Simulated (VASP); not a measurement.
# W2AuN3 in VASP: further runs

Runs on W2AuN3. Level: PBE. Tasks: single point.

Everything below comes from runs of VASP 6.6.1. Logs are shortened: lines on timing, memory, paths and dates and some standing lists are left out, and cuts for length are marked.

**1. The cell of the first run**

Symmetry: P6mm, No. 183, hexagonal system. The conventional cell has a = 5.298 Å, b = 5.298 Å, c = 2.881 Å, α = 90.00°, β = 90.00°, γ = 120.00°. Within 2.7 Å of W (site symmetry 3m) lie 6 N at 2.08 to 2.13 Å. Au (site symmetry 6mm) has 2 Au at 2.88 Å and 12 N at 3.01 to 3.02 Å and 6 W at 3.06 Å within 3.8 Å. N (site symmetry 2mm) has 4 W at 2.08 to 2.13 Å and 4 N at 2.65 Å within 2.7 Å.

The cell was generated, and may not be a known phase.

**2. Single point, PBE**

Contents of INCAR:

```
SYSTEM = W2AuN3
ALGO     = Normal         ! electronic algorithm
EDIFF    = 1E-6           ! SCF threshold, eV
ENCUT    = 700            ! plane-wave cutoff, eV
GGA      = PE             ! functional
GGA_COMPAT= .False.      
ISIF     = 2              ! what is computed and relaxed
ISMEAR   = 0              ! smearing method
LASPH    = .True.         ! aspherical terms in the spheres
LCHARG   = .True.         ! write CHGCAR
LELF     = .True.         ! ELF
LREAL    = .False.        ! projectors in reciprocal space
LVHAR    = .True.       
LWAVE    = .False.        ! write WAVECAR
NBANDS   = 40             ! bands
NELM     = 120            ! most SCF steps
PREC     = Accurate       ! precision mode
SIGMA    = 0.15           ! smearing width, eV
```

Contents of KPOINTS:

```
k-points
0
Gamma
  3 3 3
  0 0 0
```

Contents of POSCAR:

```
W2AuN3
1.0
    5.2984558384      0.0000000030      0.0000000000
   -2.6492279218      4.5885973554      0.0000000000
    0.0000000000      0.0000000000      2.8805628788
W Au N
2 1 3
Direct
    0.6666666667      0.3333333333      0.9578509521
    0.3333333333      0.6666666667      0.9578509521
    0.0000000000      0.0000000000      0.9414825333
    0.5000000000      0.5000000000      0.4454841709
    0.5000000000      0.0000000000      0.4454841709
    0.0000000000      0.5000000000      0.4454841709
```

Potentials or basis: VASP PAW PBE potentials, release 64 (W_sv, Au_sv_GW, N).

On the command line:

```
$ cat potpaw_PBE.64/W_sv/POTCAR potpaw_PBE.64/Au_sv_GW/POTCAR potpaw_PBE.64/N/POTCAR > POTCAR
$ mpirun -np 1 vasp_std > vasp.out
```

OUTCAR:

```text
SYSTEM = W2AuN3
   EDIFF = 1E-6
   ENCUT = 700
   GGA = PE
   ISIF = 2
   ISMEAR = 0
   LASPH = .True.
   LREAL = .False.
   NELM = 120
   PREC = Accurate

 ion  position               nearest neighbor table
   1  0.667  0.333  0.958-   6 2.08   5 2.08   4 2.08   6 2.13   5 2.13   4 2.13   2 3.06   2 3.06
                             2 3.06   3 3.06   3 3.06   3 3.06
   2  0.333  0.667  0.958-   6 2.08   5 2.08   4 2.08   6 2.13   5 2.13   4 2.13   1 3.06   1 3.06
                             1 3.06   3 3.06   3 3.06   3 3.06
   3  0.000  0.000  0.941-   1 3.06   2 3.06   1 3.06   2 3.06   1 3.06   2 3.06
   4  0.500  0.500  0.445-   1 2.08   2 2.08   1 2.13   2 2.13
   5  0.500  0.000  0.445-   1 2.08   2 2.08   1 2.13   2 2.13
   6  0.000  0.500  0.445-   1 2.08   2 2.08   1 2.13   2 2.13

  LATTYP: Found a hexagonal cell.
 ALAT       =     5.2984558384
 C/A-ratio  =     0.5436608262

  Lattice vectors:

 A1 = (   5.2984558384,   0.0000000030,   0.0000000000)
 A2 = (  -2.6492279218,   4.5885973554,   0.0000000000)
 A3 = (   0.0000000000,   0.0000000000,   2.8805628788)

Analysis of symmetry for initial positions (statically):
=====================================================================
 Subroutine PRICEL returns:
 Original cell was already a primitive cell.

 Routine SETGRP: Setting up the symmetry group for a
 hexagonal supercell.

 Subroutine GETGRP returns: Found 12 space group operations
 (whereof 12 operations were pure point group operations)
 out of a pool of 24 trial point group operations.

The static configuration has the point symmetry C_6v.

Analysis of symmetry for dynamics (positions and initial velocities):
=====================================================================
 Subroutine PRICEL returns:
 Original cell was already a primitive cell.

 Routine SETGRP: Setting up the symmetry group for a
 hexagonal supercell.

 Subroutine GETGRP returns: Found 12 space group operations
 (whereof 12 operations were pure point group operations)
 out of a pool of 24 trial point group operations.

The dynamic configuration has the point symmetry C_6v.

 Subroutine INISYM returns: Found 12 space group operations
 (whereof 12 operations are pure point group operations),
 and found     1 'primitive' translations

----------------------------------------------------------------------------------------

                                     Primitive cell

  volume of cell :      70.0336

  direct lattice vectors                    reciprocal lattice vectors
     5.298455838  0.000000003  0.000000000     0.188734233  0.108965760  0.000000000
    -2.649227922  4.588597355  0.000000000    -0.000000000  0.217931521  0.000000000
     0.000000000  0.000000000  2.880562879     0.000000000  0.000000000  0.347154373

  length of vectors
     5.298455838  5.298455838  2.880562879     0.217931521  0.217931521  0.347154373

  position of ions in fractional coordinates (direct lattice)
     0.666666667  0.333333333  0.957850952
     0.333333333  0.666666667  0.957850952
     0.000000000  0.000000000  0.941482533
     0.500000000  0.500000000  0.445484171
     0.500000000  0.000000000  0.445484171
     0.000000000  0.500000000  0.445484171

  ion indices of the primitive-cell ions
   primitive index   ion index
                 1           1
                 2           2
                 3           3
                 4           4
                 5           5
                 6           6

----------------------------------------------------------------------------------------

 KPOINTS: k-points

Automatic generation of k-mesh.
 Grid dimensions read from file:
 generate k-points for:    3    3    3

 Generating k-lattice:

  Cartesian coordinates                     Fractional coordinates (reciprocal lattice)
     0.062911411  0.036321920  0.000000000     0.333333333  0.000000000  0.000000000
    -0.000000000  0.072643840  0.000000000     0.000000000  0.333333333  0.000000000
     0.000000000  0.000000000  0.115718124     0.000000000  0.000000000  0.333333333

  Length of vectors
     0.072643840  0.072643840  0.115718124

  Shift w.r.t. Gamma in fractional coordinates (k-lattice)
     0.000000000  0.000000000  0.000000000

 Subroutine IBZKPT returns following result:
 ===========================================

 Found      6 irreducible k-points:

 Following reciprocal coordinates:
            Coordinates               Weight
  0.000000  0.000000  0.000000      1.000000
  0.333333  0.000000  0.000000      6.000000
  0.333333  0.333333  0.000000      2.000000
  0.000000  0.000000  0.333333      2.000000
  0.333333  0.000000  0.333333     12.000000
  0.333333  0.333333  0.333333      4.000000
   k-points           NKPTS =      6   k-points in BZ     NKDIM =      6   number of bands    NBANDS=     40
   number of dos      NEDOS =    301   number of ions     NIONS =      6
   total plane-waves  NPLWV =  64512
   dimension x,y,z NGX =    48 NGY =   48 NGZ =   28
   dimension x,y,z NGXF=    96 NGYF=   96 NGZF=   56
   ions per type =               2   1   3
   NGX,Y,Z   is equivalent  to a cutoff of  15.06, 15.06, 16.16 a.u.
   NGXF,Y,Z  is equivalent  to a cutoff of  30.12, 30.12, 32.32 a.u.
 SYSTEM =  W2AuN3
   PREC   = accura    normal or accurate (medium, high low for compatibility)
   ISTART =      0    job   : 0-new  1-cont  2-samecut
   ICHARG =      2    charge: 1-file 2-atom 10-const
   ISPIN  =      1    spin polarized calculation?
   LNONCOLLINEAR =      F non collinear calculations
   LSORBIT =      F    spin-orbit coupling
   LASPH  =      T    aspherical Exc in radial PAW
   ENCUT  =  700.0 eV  51.45 Ry    7.17 a.u.  11.43 11.43  6.21*2*pi/ulx,y,z
   NELM   =    120;   NELMIN=  2; NELMDL= -5     # of ELM steps
   EDIFF  = 0.1E-05   stopping-criterion for ELM
   LREAL  =      F    real-space projection
   EDIFFG = 0.1E-04   stopping-criterion for IOM
   NSW    =      0    number of steps for IOM
   IBRION =     -1    ionic relax: 0-MD 1-quasi-New 2-CG
   NFREE  =      0    steps in history (QN), initial steepest desc. (CG)
   ISIF   =      2    stress and relaxation
   ISYM   =      2    0-nonsym 1-usesym 2-fastsym
   POTIM  = 0.5000    time-step for ionic-motion
   TEBEG  =    0.0;   TEEND  =   0.0 temperature during run
   PSTRESS=    0.0 pullay stress
   NELECT =      62.0000    total number of electrons
   NUPDOWN=      -1.0000    fix difference up-down
   EMIN   =  10.00;   EMAX   =-10.00  energy-range for DOS
   EFERMI =   0.00;   METHOD = LEGACY
   ISMEAR =     0;   SIGMA  =   0.15  broadening in eV -4-tet -1-fermi 0-gaus
   EFERMI_NEDOS =   21; number of points for ismear=-14 and -15
   IALGO  =     38    algorithm
   IMIX   =      4    mixing-type and parameters
     AMIX     =   0.40;   BMIX     =  1.00
     AMIX_MAG =   1.60;   BMIX_MAG =  1.00
  volume/ion in A,a.u.               =      11.67        78.77
  Fermi-wavevector in a.u.,A,eV,Ry     =   1.571942  2.970540 33.620018  2.471002
  Thomas-Fermi vector in A             =   2.673451
   LORBIT       =      0    0 simple, 1 ext, 2 COOP (PROOUT), +10 PAW based schemes
   GGA     = PE    functional components
   LHFCALC =     F    Hartree Fock is set to
   AEXX    =    0.0000 exact exchange contribution
   IVDW    =     0    specifies the selected vdW correction
   LEPSILON=     F    determine dielectric tensor
   LRPA    =     F    only Hartree local field effects (RPA)
 non-spin polarized calculation
 Gauss-broadening in eV      SIGMA  =   0.15
  energy-cutoff  :      700.00
  volume of cell :       70.03
 maximum number of plane-waves:      2976
 NGX is ok and might be reduce to    48

 number of electron      61.9999995 magnetization

 Free energy of the ion-electron system (eV)
  ---------------------------------------------------
  ext. energy  EPLUGINS =         0.00000000
  ---------------------------------------------------
  free energy    TOTEN  =       -51.49939973 eV

  energy without entropy =      -51.41792060  energy(sigma->0) =      -51.45866016

 E-fermi :   9.8526     XC(G=0): -13.0827

 val. band max:        9.8410607384   @ k =   0.3333   0.0000   0.3333
 cond. band min:       9.9667930737   @ k =   0.0000   0.0000   0.0000
 fundamental gap:      0.1257323353
 Fermi energy:         9.8525663004

 k-point     1 :       0.0000    0.0000    0.0000
  band No.  band energies     occupation
      1     -95.4540      2.00000
      2     -66.3407      2.00000
      3     -66.3183      2.00000
      4     -46.8722      2.00000
      5     -46.8722      2.00000
      6     -46.5713      2.00000
[... 32 lines left out ...]
     39      16.0077      0.00000
     40      16.0079      0.00000

 k-point     2 :       0.3333    0.0000    0.0000
  band No.  band energies     occupation
      1     -95.4540      2.00000
      2     -66.3359      2.00000
      3     -66.3231      2.00000
      4     -46.8722      2.00000
      5     -46.8721      2.00000
      6     -46.5714      2.00000
[... 32 lines left out ...]
     39      14.6616      0.00000
     40      14.9582      0.00000

 k-point     3 :       0.3333    0.3333    0.0000
  band No.  band energies     occupation
      1     -95.4540      2.00000
      2     -66.3295      2.00000
      3     -66.3295      2.00000
      4     -46.8721      2.00000
      5     -46.8721      2.00000
      6     -46.5714      2.00000
[... 32 lines left out ...]
     39      13.1940      0.00000
     40      15.3662      0.00000

 k-point     4 :       0.0000    0.0000    0.3333
  band No.  band energies     occupation
      1     -95.4510      2.00000
      2     -66.3155      2.00000
      3     -66.2936      2.00000
      4     -46.8649      2.00000
      5     -46.8649      2.00000
      6     -46.6574      2.00000
[... 32 lines left out ...]
     39      15.0302      0.00000
     40      15.0302      0.00000

 k-point     5 :       0.3333    0.0000    0.3333
  band No.  band energies     occupation
      1     -95.4510      2.00000
      2     -66.3109      2.00000
      3     -66.2982      2.00000
      4     -46.8649      2.00000
      5     -46.8648      2.00000
      6     -46.6573      2.00000
[... 32 lines left out ...]
     39      14.4136      0.00000
     40      15.4487      0.00000

 k-point     6 :       0.3333    0.3333    0.3333
  band No.  band energies     occupation
      1     -95.4510      2.00000
      2     -66.3045      2.00000
      3     -66.3045      2.00000
      4     -46.8649      2.00000
      5     -46.8649      2.00000
      6     -46.6573      2.00000
[... 32 lines left out ...]
     39      14.7923      0.00000
     40      15.3888      0.00000

------------------------ aborting loop because EDIFF is reached ----------------------------------------

  FORCE on cell =-STRESS in cart. coord.  units (eV):
  Direction    XX          YY          ZZ          XY          YZ          ZX
  --------------------------------------------------------------------------------------
  -------------------------------------------------------------------------------------
  Total        0.2772096      0.2772096      0.5954977     -0.0000000     -0.0000000      0.0000000
  in kB        6.3417948      6.3417948     13.6233530     -0.0000000     -0.0000000      0.0000000
  external PRESSURE =       8.7689809 kB  Pullay stress =       0.0000000 kB

 VOLUME and BASIS-vectors are now :
 -----------------------------------------------------------------------------
  energy-cutoff  :      700.00
  volume of cell :       70.03
      direct lattice vectors                 reciprocal lattice vectors
     5.298455838  0.000000003  0.000000000     0.188734233  0.108965760  0.000000000
    -2.649227922  4.588597355  0.000000000    -0.000000000  0.217931521  0.000000000
     0.000000000  0.000000000  2.880562879     0.000000000  0.000000000  0.347154373

 POSITION                                       TOTAL-FORCE (eV/Angst)
 -----------------------------------------------------------------------------------
      2.64923      1.52953      2.75915         0.000000     -0.000000     -0.021190
     -0.00000      3.05906      2.75915         0.000000     -0.000000     -0.021190
      0.00000      0.00000      2.71200        -0.000000     -0.000000      0.001760
      1.32461      2.29430      1.28325        -0.000000     -0.000000      0.013540
      2.64923      0.00000      1.28325        -0.000000      0.000000      0.013540
     -1.32461      2.29430      1.28325        -0.000000     -0.000000      0.013540
 -----------------------------------------------------------------------------------
    total drift:                                0.000000      0.000000      0.000236

  FREE ENERGIE OF THE ION-ELECTRON SYSTEM (eV)
  ---------------------------------------------------
  free  energy   TOTEN  =       -51.4993997316 eV

  energy  without entropy=      -51.4179205981  energy(sigma->0) =      -51.45866016
```

Wall time 43 s (1 thread of Intel Xeon Platinum 8259CL at 2.50GHz (Skylake/Cascade Lake), shared host); peak memory 0.26 GiB.

Results:

```yaml
Free_energy: -51.4994 eV
Pressure: 0.9 GPa
Largest_force: 0.021 eV/Å
Band_gap_on_the_k_mesh: zero (bands 31 and 32 overlap by 0.73 eV)
```

Forces in eV/Å, atoms in the order of the input:
```
W    0.000  0.000 -0.021
W    0.000  0.000 -0.021
Au   0.000  0.000  0.002
N    0.000  0.000  0.014
N    0.000  0.000  0.014
N    0.000  0.000  0.014
```

Stress tensor (GPa, compression positive):
```
0.63 0.00 0.00
0.00 0.63 0.00
0.00 0.00 1.36
```

Caveat: the k points lie up to 0.73 Å⁻¹ apart, too coarse for converged energies and pressures of a metal; spin-orbit coupling is left out, which moves the levels of the heavy elements.

**3. Single point, PBE**

This run uses another cell than the first one, of 14.24 Å³/atom.

Contents of INCAR:

```
SYSTEM = W2AuN3
  ALGO = Normal
  EDIFF = 1E-6
  ENCUT = 700
  GGA = PE
  GGA_COMPAT = .False.
  ISIF = 2
  ISMEAR = 0
  LASPH = .True.
  LCHARG = .False.
  LREAL = .False.
  LWAVE = .False.
  NBANDS = 40
  NELM = 120
  PREC = Accurate
  SIGMA = 0.15
```

KPOINTS is that of step 2.

Contents of POSCAR:

```
W2AuN3
1.0
    5.0626402239      0.0000000033      0.0000000000
   -2.5313201148      4.3843750425      0.0000000000
    0.0000000000      0.0000000000      3.8497271734
W Au N
2 1 3
Direct
    0.3333333333      0.6666666667      0.5000000000
    0.6666666667      0.3333333333      0.5000000000
    0.0000000000      0.0000000000      0.5000000000
    0.3333333333      0.6666666667      0.0000000000
    0.6666666667      0.3333333333      0.0000000000
    0.0000000000      0.0000000000      0.0000000000
```

Potentials or basis: VASP PAW PBE potentials, release 64 (W_sv, Au_sv_GW, N).

On the command line:

```
$ cat potpaw_PBE.64/W_sv/POTCAR potpaw_PBE.64/Au_sv_GW/POTCAR potpaw_PBE.64/N/POTCAR > POTCAR
$ mpirun -np 1 vasp_std > vasp.out
```

It took 60 s on 1 thread of Intel Xeon Platinum 8488C (Sapphire Rapids), shared host; peak memory 0.29 GiB.

It converged, with:

- Free energy: -45.7769 eV
- Pressure: 0.7 GPa
- Band gap on the k mesh: zero (bands 31 and 32 overlap by 0.24 eV)

Stress tensor (GPa, compression positive):
```
0.46 0.00 0.00
0.00 0.46 0.00
0.00 0.00 1.28
```

Levels at points of the mesh, in eV from the Fermi level:
```
           k point  band 26  band 27  band 28  band 29  band 30  band 31  band 32  band 33  band 34  band 35
(0.00, 0.00, 0.00)    -1.04    -0.73    -0.42    -0.16    -0.16     0.20     0.20     0.35     0.35     0.55
```

Caveat: the k points lie up to 0.54 Å⁻¹ apart; spin-orbit coupling is left out, which moves the levels of the heavy elements.

The gap in the log of VASP goes by the Fermi energy; the results here count the filled bands.